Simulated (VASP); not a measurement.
# Si (Pm-3m) in VASP: notebook

Si is run at these levels: r2SCAN; tasks: single point.

Program: VASP 6.6.1. These are calculated values, not measurements. Logs are shortened: lines on timing, memory, paths and dates and some standing lists are left out, and cuts for length are marked.

## 1. The cell of the first run

The structure is cubic, space group Pm-3m (No. 221). The conventional cell has a = 2.498 Å, b = 2.498 Å, c = 2.498 Å, α = 90.00°, β = 90.00°, γ = 90.00°. Within 3.3 Å of Si (site symmetry m-3m) lie 6 Si at 2.50 Å.

This isn't the form of Si at room conditions, which is diamond.

## 2. Single point, r2SCAN (15.59 Å³/atom)

The input, POSCAR:

```
Si
1.0
    2.4981242250      0.0000000000      0.0000000000
    0.0000000000      2.4981242250      0.0000000000
    0.0000000000      0.0000000000      2.4981242250
Si
1
Direct
    0.0000000000      0.0000000000      0.0000000000
```

The input, INCAR.step1:

```
SYSTEM = Si
PREC = Accurate ; ENCUT = 550
ISMEAR = -1 ; SIGMA = 0.03
LREAL = .False. ; LASPH = .True.
NELM = 120 ; NBANDS = 8
GGA = PE ; ALGO = Normal
EDIFF = 1E-5 ; LWAVE = .True.
LCHARG = .False. ; GGA_COMPAT = .False.
```

The input, INCAR.step2:

```
SYSTEM = Si
PREC = Accurate ; ENCUT = 550
EDIFF = 1E-6 ; ISMEAR = -1
SIGMA = 0.03 ; LREAL = .False.
LASPH = .True. ; NELM = 120
ALGO = Normal ; ISIF = 2
LWAVE = .False. ; LCHARG = .True.
METAGGA = R2SCAN ; LMIXTAU = .True.
LELF = .True. ; LVHAR = .True.
NBANDS = 8 ; ISTART = 1
GGA_COMPAT = .False.
```

The input, KPOINTS:

```
regular mesh
0
Gamma
  14 14 14
  0 0 0
```

Potentials or basis: VASP PAW PBE potentials, release 64 (Si).

On the command line:

```console
> cat potpaw_PBE.64/Si/POTCAR > POTCAR
> cp INCAR.step1 INCAR
> mpirun -np 1 vasp_std > vasp.out
> cp INCAR.step2 INCAR
> mpirun -np 1 vasp_std > vasp.out
```

OUTCAR:

```text
SYSTEM = Si
   PREC = Accurate
   ENCUT = 550
   EDIFF = 1E-6
   ISMEAR = -1
   LREAL = .False.
   LASPH = .True.
   NELM = 120
   ISIF = 2
   METAGGA = R2SCAN
   ISTART = 1

 ion  position               nearest neighbor table
   1  0.000  0.000  0.000-

  LATTYP: Found a simple cubic cell.
 ALAT       =     2.4981242250

  Lattice vectors:

 A1 = (   2.4981242250,   0.0000000000,   0.0000000000)
 A2 = (   0.0000000000,   2.4981242250,   0.0000000000)
 A3 = (   0.0000000000,   0.0000000000,   2.4981242250)

Analysis of symmetry for initial positions (statically):
=====================================================================
 Subroutine PRICEL returns:
 Original cell was already a primitive cell.

 Routine SETGRP: Setting up the symmetry group for a
 simple cubic supercell.

 Subroutine GETGRP returns: Found 48 space group operations
 (whereof 48 operations were pure point group operations)
 out of a pool of 48 trial point group operations.

The static configuration has the point symmetry O_h .

Analysis of symmetry for dynamics (positions and initial velocities):
=====================================================================
 Subroutine PRICEL returns:
 Original cell was already a primitive cell.

 Routine SETGRP: Setting up the symmetry group for a
 simple cubic supercell.

 Subroutine GETGRP returns: Found 48 space group operations
 (whereof 48 operations were pure point group operations)
 out of a pool of 48 trial point group operations.

The dynamic configuration has the point symmetry O_h .

 Subroutine INISYM returns: Found 48 space group operations
 (whereof 48 operations are pure point group operations),
 and found     1 'primitive' translations

----------------------------------------------------------------------------------------

                                     Primitive cell

  volume of cell :      15.5899

  direct lattice vectors                    reciprocal lattice vectors
     2.498124225  0.000000000  0.000000000     0.400300349  0.000000000  0.000000000
     0.000000000  2.498124225  0.000000000     0.000000000  0.400300349  0.000000000
     0.000000000  0.000000000  2.498124225     0.000000000  0.000000000  0.400300349

  length of vectors
     2.498124225  2.498124225  2.498124225     0.400300349  0.400300349  0.400300349

  position of ions in fractional coordinates (direct lattice)
     0.000000000  0.000000000  0.000000000

  ion indices of the primitive-cell ions
   primitive index   ion index
                 1           1

----------------------------------------------------------------------------------------

 KPOINTS: regular mesh

Automatic generation of k-mesh.
 Grid dimensions read from file:
 generate k-points for:   14   14   14

 Generating k-lattice:

  Cartesian coordinates                     Fractional coordinates (reciprocal lattice)
     0.028592882  0.000000000  0.000000000     0.071428571  0.000000000  0.000000000
     0.000000000  0.028592882  0.000000000     0.000000000  0.071428571  0.000000000
     0.000000000  0.000000000  0.028592882     0.000000000  0.000000000  0.071428571

  Length of vectors
     0.028592882  0.028592882  0.028592882

  Shift w.r.t. Gamma in fractional coordinates (k-lattice)
     0.000000000  0.000000000  0.000000000

 Subroutine IBZKPT returns following result:
 ===========================================

 Found    120 irreducible k-points:

 Following reciprocal coordinates:
            Coordinates               Weight
  0.000000  0.000000  0.000000      1.000000
  0.071429  0.000000  0.000000      6.000000
  0.142857  0.000000  0.000000      6.000000
  0.214286  0.000000  0.000000      6.000000
  0.285714  0.000000  0.000000      6.000000
  0.357143  0.000000  0.000000      6.000000
[... 16 lines left out ...]
  0.285714  0.214286  0.000000     24.000000
  0.357143  0.214286  0.000000     24.000000
 [... further k-points ...]
   k-points           NKPTS =    120   k-points in BZ     NKDIM =    120   number of bands    NBANDS=      8
   number of dos      NEDOS =    301   number of ions     NIONS =      1
   total plane-waves  NPLWV =   8000
   dimension x,y,z NGX =    20 NGY =   20 NGZ =   20
   dimension x,y,z NGXF=    40 NGYF=   40 NGZF=   40
   ions per type =               1
   NGX,Y,Z   is equivalent  to a cutoff of  13.31, 13.31, 13.31 a.u.
   NGXF,Y,Z  is equivalent  to a cutoff of  26.62, 26.62, 26.62 a.u.
 SYSTEM =  Si
   PREC   = accura    normal or accurate (medium, high low for compatibility)
   ISTART =      1    job   : 0-new  1-cont  2-samecut
   ICHARG =      0    charge: 1-file 2-atom 10-const
   ISPIN  =      1    spin polarized calculation?
   LNONCOLLINEAR =      F non collinear calculations
   LSORBIT =      F    spin-orbit coupling
   LASPH  =      T    aspherical Exc in radial PAW
   ENCUT  =  550.0 eV  40.42 Ry    6.36 a.u.   4.78  4.78  4.78*2*pi/ulx,y,z
   NELM   =    120;   NELMIN=  2; NELMDL=  0     # of ELM steps
   EDIFF  = 0.1E-05   stopping-criterion for ELM
   LREAL  =      F    real-space projection
   EDIFFG = 0.1E-04   stopping-criterion for IOM
   NSW    =      0    number of steps for IOM
   IBRION =     -1    ionic relax: 0-MD 1-quasi-New 2-CG
   NFREE  =      0    steps in history (QN), initial steepest desc. (CG)
   ISIF   =      2    stress and relaxation
   ISYM   =      2    0-nonsym 1-usesym 2-fastsym
   POTIM  = 0.5000    time-step for ionic-motion
   TEBEG  =    0.0;   TEEND  =   0.0 temperature during run
   PSTRESS=    0.0 pullay stress
   NELECT =       4.0000    total number of electrons
   NUPDOWN=      -1.0000    fix difference up-down
   EMIN   =  10.00;   EMAX   =-10.00  energy-range for DOS
   EFERMI =   0.00;   METHOD = LEGACY
   ISMEAR =    -1;   SIGMA  =   0.03  broadening in eV -4-tet -1-fermi 0-gaus
   EFERMI_NEDOS =   21; number of points for ismear=-14 and -15
   IALGO  =     38    algorithm
   IMIX   =      4    mixing-type and parameters
     AMIX     =   0.40;   BMIX     =  1.00
     AMIX_MAG =   1.60;   BMIX_MAG =  1.00
  volume/ion in A,a.u.               =      15.59       105.21
  Fermi-wavevector in a.u.,A,eV,Ry     =   1.040273  1.965832 14.723798  1.082169
  Thomas-Fermi vector in A             =   2.174842
   LORBIT       =      0    0 simple, 1 ext, 2 COOP (PROOUT), +10 PAW based schemes
   METAGGA = R2SCAN    functional components
   LHFCALC =     F    Hartree Fock is set to
   AEXX    =    0.0000 exact exchange contribution
   IVDW    =     0    specifies the selected vdW correction
   LEPSILON=     F    determine dielectric tensor
   LRPA    =     F    only Hartree local field effects (RPA)
 non-spin polarized calculation
  energy-cutoff  :      550.00
  volume of cell :       15.59
 maximum number of plane-waves:       480
 NGX is ok and might be reduce to    20
   NGX =  9   NGY =  9   NGZ =  9

 number of electron       4.0000000 magnetization

 Free energy of the ion-electron system (eV)
  ---------------------------------------------------
  ext. energy  EPLUGINS =         0.00000000
  ---------------------------------------------------
  free energy    TOTEN  =        -8.29391380 eV

  energy without entropy =       -8.29354283  energy(sigma->0) =       -8.29372831

 E-fermi :   8.8184     XC(G=0): -11.3408

 val. band max:        8.7011875625   @ k =   0.4286   0.3571   0.0714
 cond. band min:       8.8668354201   @ k =   0.5000   0.5000   0.4286
 fundamental gap:      0.1656478576
 Fermi energy:         8.8183788729

 k-point     1 :       0.0000    0.0000    0.0000
  band No.  band energies     occupation
      1      -5.5289      2.00000
      2      16.5735      0.00000
      3      16.5735      0.00000
      4      17.1887      0.00000
      5      17.1887      0.00000
      6      17.1887      0.00000
      7      26.5016      0.00000
      8      35.5394      0.00000

 k-point     2 :       0.0714    0.0000    0.0000
  band No.  band energies     occupation
      1      -5.4057      2.00000
      2      14.2117      0.00000
      3      16.6734      0.00000
      4      17.2916      0.00000
      5      17.2916      0.00000
      6      19.3907      0.00000
      7      26.9236      0.00000
      8      34.6367      0.00000

 k-point     3 :       0.1429    0.0000    0.0000
  band No.  band energies     occupation
      1      -5.0372      2.00000
      2      11.5818      0.00000
      3      16.9670      0.00000
      4      17.5990      0.00000
      5      17.5990      0.00000
      6      21.4795      0.00000
      7      28.2172      0.00000
      8      32.7006      0.00000

 k-point     4 :       0.2143    0.0000    0.0000
  band No.  band energies     occupation
      1      -4.4268      2.00000
      2       9.0531      0.00080
      3      17.4345      0.00000
      4      18.1059      0.00000
      5      18.1059      0.00000
      6      23.1069      0.00000
      7      30.2065      0.00000
      8      30.5411      0.00000

 k-point     5 :       0.2857    0.0000    0.0000
  band No.  band energies     occupation
      1      -3.5818      2.00000
      2       6.6849      2.00000
      3      18.0330      0.00000
      4      18.8000      0.00000
      5      18.8000      0.00000
      6      24.4663      0.00000
      7      28.4583      0.00000
      8      28.4583      0.00000
[... 177 lines left out ...]
 k-point    22 :       0.2143    0.2143    0.0000
  band No.  band energies     occupation
      1      -3.3293      2.00000
      2       9.2335      0.00000
      3      11.0983      0.00000
      4      19.0130      0.00000
      5      20.9795      0.00000
      6      24.6721      0.00000
      7      28.2781      0.00000
      8      30.8598      0.00000

 k-point    23 :       0.2857    0.2143    0.0000
  band No.  band energies     occupation
      1      -2.4877      2.00000
      2       7.5293      2.00000
      3      11.1944      0.00000
      4      19.6986      0.00000
      5      20.5967      0.00000
      6      23.6655      0.00000
      7      29.1853      0.00000
      8      29.9403      0.00000

 k-point    24 :       0.3571    0.2143    0.0000
  band No.  band energies     occupation
      1      -1.4293      2.00000
      2       5.4861      2.00000
      3      11.9812      0.00000
      4      19.1840      0.00000
      5      20.5334      0.00000
      6      24.0092      0.00000
      7      27.3829      0.00000
      8      30.3236      0.00000

 [... further k-points ...]
[... 5 lines left out ...]
  --------------------------------------------------------------------------------------
  -------------------------------------------------------------------------------------
  Total        0.3696949      0.3696949      0.3696949     -0.0000000     -0.0000000     -0.0000000
  in kB       37.9937360     37.9937360     37.9937360     -0.0000000     -0.0000000     -0.0000000
  external PRESSURE =      37.9937360 kB  Pullay stress =       0.0000000 kB

 VOLUME and BASIS-vectors are now :
 -----------------------------------------------------------------------------
  energy-cutoff  :      550.00
  volume of cell :       15.59
      direct lattice vectors                 reciprocal lattice vectors
     2.498124225  0.000000000  0.000000000     0.400300349  0.000000000  0.000000000
     0.000000000  2.498124225  0.000000000     0.000000000  0.400300349  0.000000000
     0.000000000  0.000000000  2.498124225     0.000000000  0.000000000  0.400300349

 POSITION                                       TOTAL-FORCE (eV/Angst)
 -----------------------------------------------------------------------------------
      0.00000      0.00000      0.00000         0.000000      0.000000      0.000000
 -----------------------------------------------------------------------------------
    total drift:                               -0.000000      0.000000      0.000000

  FREE ENERGIE OF THE ION-ELECTRON SYSTEM (eV)
  ---------------------------------------------------
  free  energy   TOTEN  =        -8.2939137952 eV

  energy  without entropy=       -8.2935428283  energy(sigma->0) =       -8.29372831
```

It took 31 s on 1 thread of Intel Xeon 6975P-C (Granite Rapids), shared host; peak memory 0.12 GiB.

What came out:

```
Free energy            : -8.2939 eV
Pressure               : 3.8 GPa
Band gap on the k mesh : zero (bands 2 and 3 overlap by 11.06 eV)
```

Levels at points of the mesh, in eV from the Fermi level:
```csv
k point,band 1,band 2,band 3,band 4,band 5,band 6
"(0.00, 0.00, 0.00)",-14.35,7.76,7.76,8.37,8.37,8.37
"(0.50, 0.00, 0.00)",-9.29,-7.24,10.61,12.18,12.18,15.58
"(0.50, 0.50, 0.00)",-3.53,-3.30,-3.30,1.50,15.96,18.41
"(0.50, 0.50, 0.50)",0.50,0.50,0.50,4.64,5.26,5.26
```

Caveat: the cell stands under pressure; the PAW data sets were made with another functional, which shifts forces and pressure a little.

## 3. Single point, r2SCAN

This run uses another cell than the first one, of 16.24 Å³/atom.

The input, POSCAR:

```
Si
1.0
    2.5323493578      0.0000000000      0.0000000000
    0.0000000000      2.5323493578      0.0000000000
    0.0000000000      0.0000000000      2.5323493578
Si
1
Direct
    0.0000000000      0.0000000000      0.0000000000
```

The input, INCAR.step1:

```
SYSTEM = Si
  PREC = Accurate
  ENCUT = 550
  ISMEAR = -1
  SIGMA = 0.03
  LREAL = .False.
  LASPH = .True.
  NELM = 120
  NBANDS = 8
  GGA = PE
  ALGO = Normal
  EDIFF = 1E-5
  LWAVE = .True.
  LCHARG = .False.
  GGA_COMPAT = .False.
```

The input, INCAR.step2:

```
SYSTEM = Si
  PREC = Accurate
  ENCUT = 550
  EDIFF = 1E-6
  ISMEAR = -1
  SIGMA = 0.03
  LREAL = .False.
  LASPH = .True.
  NELM = 120
  ALGO = Normal
  ISIF = 2
  LWAVE = .False.
  LCHARG = .False.
  METAGGA = R2SCAN
  LMIXTAU = .True.
  NBANDS = 8
  ISTART = 1
  GGA_COMPAT = .False.
```

The input, KPOINTS:

```
Automatic mesh
0
Gamma
  14 14 14
  0 0 0
```

Potentials or basis: VASP PAW PBE potentials, release 64 (Si).

On the command line:

```console
> cat potpaw_PBE.64/Si/POTCAR > POTCAR
> cp INCAR.step1 INCAR
> mpirun -np 1 vasp_std > vasp.out
> cp INCAR.step2 INCAR
> mpirun -np 1 vasp_std > vasp.out
```

It took 29 s on 1 thread of Intel Xeon 6975P-C (Granite Rapids), shared host; peak memory 0.12 GiB.

It converged, with:

```yaml
Free_energy: -8.2998 eV
Pressure: -0.8 GPa
Band_gap_on_the_k_mesh: zero (bands 2 and 3 overlap by 10.92 eV)
```

Levels at points of the mesh, in eV from the Fermi level:
| k point | band 1 | band 2 | band 3 | band 4 | band 5 | band 6 | band 7 |
| --- | --- | --- | --- | --- | --- | --- | --- |
| (0.00, 0.00, 0.00) | -13.93 | 7.79 | 7.79 | 8.13 | 8.13 | 8.13 | 17.16 |
| (0.50, 0.00, 0.00) | -9.08 | -6.90 | 10.55 | 11.74 | 11.74 | 15.39 | 15.39 |
| (0.50, 0.50, 0.00) | -3.59 | -3.13 | -3.13 | 1.74 | 15.29 | 18.13 | 18.13 |
| (0.50, 0.50, 0.50) | 0.50 | 0.50 | 0.50 | 4.07 | 5.39 | 5.39 | 5.39 |

Caveat: the PAW data sets were made with another functional, which shifts forces and pressure a little.

The gap in the log of VASP goes by the Fermi energy; the results here count the filled bands.